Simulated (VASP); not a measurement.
# Ti14W (a cell with a defect) in VASP: single point with PBE

Aim: the single point of Ti14W (a cell with a defect) with PBE.

All numbers are computed with VASP 6.6.1; they aren't measurements. Logs are shortened: lines on timing, memory, paths and dates and some standing lists are left out, and cuts for length are marked.

## Step 1: The cell of the first run

The cell holds a defect, 15 atoms: a = 5.879 Å, b = 5.879 Å, c = 9.297 Å, α = 90.00°, β = 90.00°, γ = 120.00°.

## Step 2: Single point, PBE

The input, INCAR:

```
ALGO = Normal ; EDIFF = 1E-6
ENCUT = 400 ; GGA = PE
GGA_COMPAT = False ; ISIF = 2
ISMEAR = 1 ; LASPH = True
LCHARG = False ; LREAL = False
LWAVE = False ; NBANDS = 104
NELM = 120 ; PREC = Accurate
SIGMA = 0.1
```

The input, KPOINTS:

```
k-points
0
Gamma
  4 4 2
```

The input, POSCAR:

```
Ti14W
1.0
    5.8787149800      0.0000000600      0.0000000000
   -2.9393575400      5.0911164800      0.0000000000
    0.0000000000      0.0000000000      9.2970418700
Ti W
14 1
Direct
    0.1598030149      0.3423936571      0.1230209583
    0.3346266751      0.1698945572      0.8756829445
    0.1637333979      0.8460933878      0.1256307131
    0.3292818768      0.6884161842      0.3743739190
    0.1666231806      0.8224930634      0.6255716691
    0.3319393405      0.6661039859      0.8740344632
    0.6584562909      0.3417042150      0.1250713954
    0.8106363624      0.1718518825      0.3740147725
    0.6847418476      0.3391173558      0.6252393053
    0.8361506676      0.1701995924      0.8739321726
    0.6569072097      0.8453259668      0.1173783033
    0.8144535839      0.6911426924      0.3755165405
    0.6825489587      0.8212389120      0.6237591571
    0.8381749331      0.6666036739      0.8817590707
    0.2463036957      0.2533047496      0.4996083770
```

Potentials or basis: VASP PAW PBE potentials, release 64 (Ti_sv, W_sv).

Launch:

```
$ cat potpaw_PBE.64/Ti_sv/POTCAR potpaw_PBE.64/W_sv/POTCAR > POTCAR
$ mpirun -np 1 vasp_std > vasp.out
```

OUTCAR:

```text
EDIFF = 1E-6
   ENCUT = 400
   GGA = PE
   ISIF = 2
   ISMEAR = 1
   LASPH = True
   LREAL = False
   NELM = 120
   PREC = Accurate

 ion  position               nearest neighbor table
   1  0.160  0.342  0.123-   6 2.84  10 2.84   2 2.90
   2  0.335  0.170  0.876-   7 2.85   3 2.85   1 2.90
   3  0.164  0.846  0.126-  14 2.81   4 2.84   2 2.85  11 2.90   7 2.91
   4  0.329  0.688  0.374-  15 2.62   5 2.78   8 2.84   3 2.84  12 2.84  11 2.91
   5  0.167  0.822  0.626-  15 2.61   4 2.78   6 2.83   9 2.84  13 2.84  14 2.91
   6  0.332  0.666  0.874-  11 2.80   5 2.83   1 2.84  14 2.91  10 2.91
   7  0.658  0.342  0.125-  14 2.80   8 2.84   2 2.85   3 2.91  11 2.91
   8  0.811  0.172  0.374-  15 2.63   9 2.77   4 2.84   7 2.84  12 2.84  11 2.91
   9  0.685  0.339  0.625-  15 2.64   8 2.77  10 2.83   5 2.84  13 2.84  14 2.91
  10  0.836  0.170  0.874-  11 2.81   9 2.83   1 2.84  14 2.91   6 2.91
  11  0.657  0.845  0.117-   6 2.80  10 2.81  14 2.86  12 2.88   3 2.90   8 2.91   4 2.91   7 2.91

  12  0.814  0.691  0.376-  13 2.67   8 2.84   4 2.84  11 2.88
  13  0.683  0.821  0.624-  12 2.67   9 2.84   5 2.84  14 2.87
  14  0.838  0.667  0.882-   7 2.80   3 2.81  11 2.86  13 2.87   6 2.91   9 2.91   5 2.91  10 2.91

  15  0.246  0.253  0.500-   5 2.61   4 2.62   8 2.63   9 2.64

  LATTYP: Found a hexagonal cell.
 ALAT       =     5.8787149800
 C/A-ratio  =     1.5814751866

  Lattice vectors:

 A1 = (   5.8787149800,   0.0000000600,   0.0000000000)
 A2 = (  -2.9393575400,   5.0911164800,   0.0000000000)
 A3 = (   0.0000000000,   0.0000000000,   9.2970418700)

Analysis of symmetry for initial positions (statically):
=====================================================================
 Subroutine PRICEL returns:
 Original cell was already a primitive cell.

 Routine SETGRP: Setting up the symmetry group for a
 hexagonal supercell.

 Subroutine GETGRP returns: Found  1 space group operations
 (whereof  1 operations were pure point group operations)
 out of a pool of 24 trial point group operations.

The static configuration has the point symmetry C_1 .

Analysis of symmetry for dynamics (positions and initial velocities):
=====================================================================
 Subroutine PRICEL returns:
 Original cell was already a primitive cell.

 Routine SETGRP: Setting up the symmetry group for a
 hexagonal supercell.

 Subroutine GETGRP returns: Found  1 space group operations
 (whereof  1 operations were pure point group operations)
 out of a pool of 24 trial point group operations.

The dynamic configuration has the point symmetry C_1 .

 Subroutine INISYM returns: Found  1 space group operations
 (whereof  1 operations are pure point group operations),
 and found     1 'primitive' translations

----------------------------------------------------------------------------------------

                                     Primitive cell

  volume of cell :     278.2532

  direct lattice vectors                    reciprocal lattice vectors
     5.878714980  0.000000060  0.000000000     0.170105201  0.098210286  0.000000000
    -2.939357540  5.091116480  0.000000000    -0.000000002  0.196420569  0.000000000
     0.000000000  0.000000000  9.297041870     0.000000000  0.000000000  0.107561095

  length of vectors
     5.878714980  5.878714975  9.297041870     0.196420569  0.196420569  0.107561095

  position of ions in fractional coordinates (direct lattice)
     0.159803015  0.342393657  0.123020958
     0.334626675  0.169894557  0.875682944
     0.163733398  0.846093388  0.125630713
     0.329281877  0.688416184  0.374373919
     0.166623181  0.822493063  0.625571669
     0.331939340  0.666103986  0.874034463
     0.658456291  0.341704215  0.125071395
     0.810636362  0.171851883  0.374014772
     0.684741848  0.339117356  0.625239305
     0.836150668  0.170199592  0.873932173
     0.656907210  0.845325967  0.117378303
     0.814453584  0.691142692  0.375516541
     0.682548959  0.821238912  0.623759157
     0.838174933  0.666603674  0.881759071
     0.246303696  0.253304750  0.499608377
[... 30 lines left out ...]
     0.042526300  0.024552571  0.000000000     0.250000000  0.000000000  0.000000000
    -0.000000001  0.049105142  0.000000000     0.000000000  0.250000000  0.000000000
     0.000000000  0.000000000  0.053780547     0.000000000  0.000000000  0.500000000

  Length of vectors
     0.049105142  0.049105142  0.053780547

  Shift w.r.t. Gamma in fractional coordinates (k-lattice)
     0.000000000  0.000000000  0.000000000

 Subroutine IBZKPT returns following result:
 ===========================================

 Found     20 irreducible k-points:

 Following reciprocal coordinates:
            Coordinates               Weight
  0.000000  0.000000  0.000000      1.000000
  0.250000  0.000000  0.000000      2.000000
  0.000000  0.250000  0.000000      2.000000
 -0.250000  0.250000  0.000000      2.000000
  0.500000  0.000000  0.000000      1.000000
  0.000000  0.500000  0.000000      1.000000
[... 12 lines left out ...]
 -0.250000  0.500000  0.500000      2.000000
  0.500000  0.250000  0.500000      2.000000
   k-points           NKPTS =     20   k-points in BZ     NKDIM =     20   number of bands    NBANDS=    104
   number of dos      NEDOS =    301   number of ions     NIONS =     15
   total plane-waves  NPLWV = 102400
   dimension x,y,z NGX =    40 NGY =   40 NGZ =   64
   dimension x,y,z NGXF=    80 NGYF=   80 NGZF=  128
   ions per type =              14   1
   NGX,Y,Z   is equivalent  to a cutoff of  11.31, 11.31, 11.44 a.u.
   NGXF,Y,Z  is equivalent  to a cutoff of  22.62, 22.62, 22.89 a.u.
 SYSTEM =  unknown system
   PREC   = accura    normal or accurate (medium, high low for compatibility)
   ISTART =      0    job   : 0-new  1-cont  2-samecut
   ICHARG =      2    charge: 1-file 2-atom 10-const
   ISPIN  =      1    spin polarized calculation?
   LNONCOLLINEAR =      F non collinear calculations
   LSORBIT =      F    spin-orbit coupling
   LASPH  =      T    aspherical Exc in radial PAW
   ENCUT  =  400.0 eV  29.40 Ry    5.42 a.u.   9.59  9.59 15.16*2*pi/ulx,y,z
   NELM   =    120;   NELMIN=  2; NELMDL= -5     # of ELM steps
   EDIFF  = 0.1E-05   stopping-criterion for ELM
   LREAL  =      F    real-space projection
   EDIFFG = 0.1E-04   stopping-criterion for IOM
   NSW    =      0    number of steps for IOM
   IBRION =     -1    ionic relax: 0-MD 1-quasi-New 2-CG
   NFREE  =      0    steps in history (QN), initial steepest desc. (CG)
   ISIF   =      2    stress and relaxation
   ISYM   =      2    0-nonsym 1-usesym 2-fastsym
   POTIM  = 0.5000    time-step for ionic-motion
   TEBEG  =    0.0;   TEEND  =   0.0 temperature during run
   PSTRESS=    0.0 pullay stress
   NELECT =     182.0000    total number of electrons
   NUPDOWN=      -1.0000    fix difference up-down
   EMIN   =  10.00;   EMAX   =-10.00  energy-range for DOS
   EFERMI =   0.00;   METHOD = LEGACY
   ISMEAR =     1;   SIGMA  =   0.10  broadening in eV -4-tet -1-fermi 0-gaus
   EFERMI_NEDOS =   21; number of points for ismear=-14 and -15
   IALGO  =     38    algorithm
   IMIX   =      4    mixing-type and parameters
     AMIX     =   0.40;   BMIX     =  1.00
     AMIX_MAG =   1.60;   BMIX_MAG =  1.00
  volume/ion in A,a.u.               =      18.55       125.18
  Fermi-wavevector in a.u.,A,eV,Ry     =   1.421080  2.685452 27.476538  2.019469
  Thomas-Fermi vector in A             =   2.541928
   LORBIT       =      0    0 simple, 1 ext, 2 COOP (PROOUT), +10 PAW based schemes
   GGA     = PE    functional components
   LHFCALC =     F    Hartree Fock is set to
   AEXX    =    0.0000 exact exchange contribution
   IVDW    =     0    specifies the selected vdW correction
   LEPSILON=     F    determine dielectric tensor
   LRPA    =     F    only Hartree local field effects (RPA)
 non-spin polarized calculation
 Methfessel and Paxton  Order N= 1 SIGMA  =   0.10
  energy-cutoff  :      400.00
  volume of cell :      278.25
 maximum number of plane-waves:      5107
 NGX is ok and might be reduce to    40
   NGX = 19   NGY = 19   NGZ = 31

 number of electron     182.0000052 magnetization

 Free energy of the ion-electron system (eV)
  ---------------------------------------------------
  ext. energy  EPLUGINS =         0.00000000
  ---------------------------------------------------
  free energy    TOTEN  =      -119.21753761 eV

  energy without entropy =     -119.23093777  energy(sigma->0) =     -119.22200433

 E-fermi :   7.5512     XC(G=0): -11.2467

 val. band max:        7.5319127161   @ k =  -0.2500   0.2500   0.0000
 cond. band min:       7.5661197842   @ k =  -0.2500   0.2500   0.5000
 fundamental gap:      0.0342070681
 Fermi energy:         7.5512063192

 k-point     1 :       0.0000    0.0000    0.0000
  band No.  band energies     occupation
      1     -66.0516      2.00000
      2     -49.2626      2.00000
      3     -49.2028      2.00000
      4     -49.1853      2.00000
      5     -49.1760      2.00000
      6     -49.1589      2.00000
[... 2109 lines left out ...]
    102       8.3846     -0.00000
    103       8.4066     -0.00000
 [bands above 103 left out]

------------------------ aborting loop because EDIFF is reached ----------------------------------------

  FORCE on cell =-STRESS in cart. coord.  units (eV):
  Direction    XX          YY          ZZ          XY          YZ          ZX
  --------------------------------------------------------------------------------------
  -------------------------------------------------------------------------------------
  Total       -7.9734523     -9.3127116     -9.0256697     -1.3539316     -1.5705882      2.7726776
  in kB      -45.9110005    -53.6224322    -51.9696500     -7.7959149     -9.0434194     15.9650296
  external PRESSURE =     -50.5010276 kB  Pullay stress =       0.0000000 kB

 VOLUME and BASIS-vectors are now :
 -----------------------------------------------------------------------------
  energy-cutoff  :      400.00
  volume of cell :      278.25
      direct lattice vectors                 reciprocal lattice vectors
     5.878714980  0.000000060  0.000000000     0.170105201  0.098210286  0.000000000
    -2.939357540  5.091116480  0.000000000    -0.000000002  0.196420569  0.000000000
     0.000000000  0.000000000  9.297041870     0.000000000  0.000000000  0.107561095

 POSITION                                       TOTAL-FORCE (eV/Angst)
 -----------------------------------------------------------------------------------
     -0.06698      1.74317      1.14373         0.001151      0.002521      0.017869
      1.46779      0.86495      8.14126         0.011124     -0.007864      0.002246
     -1.52443      4.30756      1.16799        -0.006073      0.000004     -0.008611
     -0.08775      3.50481      3.48057        -0.010731      0.006011     -0.000882
     -1.43807      4.18741      5.81597         0.012923     -0.031879     -0.006051
     -0.00654      3.39121      8.12594        -0.002009      0.007641     -0.002340
      2.86649      1.73966      1.16279         0.000971     -0.009218      0.001777
      4.26037      0.87492      3.47723        -0.010922      0.018833     -0.003918
      3.02862      1.72649      5.81288        -0.008679     -0.006282     -0.012461
      4.41521      0.86651      8.12498        -0.001601      0.010964      0.004693
      1.37705      4.30365      1.09127         0.002347      0.002057      0.009364
      2.75643      3.51869      3.49119        -0.005557     -0.011207      0.019542
      1.59860      4.18102      5.79912         0.005001     -0.007698     -0.010650
      2.96801      3.39376      8.19775         0.008956     -0.008863      0.004130
      0.70340      1.28960      4.64488         0.003100      0.034978     -0.014709
 -----------------------------------------------------------------------------------
    total drift:                                0.000022      0.000119      0.001189

  FREE ENERGIE OF THE ION-ELECTRON SYSTEM (eV)
  ---------------------------------------------------
  free  energy   TOTEN  =      -119.2175376141 eV

  energy  without entropy=     -119.2309377737  energy(sigma->0) =     -119.22200433
```

Wall time 25 min (1 thread of Intel Xeon 8259CL, shared host); peak memory 0.48 GiB.

Results:

* Free energy: -119.2175 eV
* Pressure: -5.1 GPa
* Largest force: 0.038 eV/Å
* Band gap on the k mesh: zero (bands 91 and 92 overlap by 0.35 eV)

Forces in eV/Å, atoms in the order of the input:
```
Ti   0.001  0.003  0.018
Ti   0.011 -0.008  0.002
Ti  -0.006  0.000 -0.009
Ti  -0.011  0.006 -0.001
Ti   0.013 -0.032 -0.006
Ti  -0.002  0.008 -0.002
Ti   0.001 -0.009  0.002
Ti  -0.011  0.019 -0.004
Ti  -0.009 -0.006 -0.012
Ti  -0.002  0.011  0.005
Ti   0.002  0.002  0.009
Ti  -0.006 -0.011  0.020
Ti   0.005 -0.008 -0.011
Ti   0.009 -0.009  0.004
W    0.003  0.035 -0.015
```

Stress tensor (GPa, compression positive):
```
-4.59 -0.78  1.60
-0.78 -5.36 -0.90
 1.60 -0.90 -5.20
```

Caveat: spin-orbit coupling is left out, which moves the levels of the heavy elements.
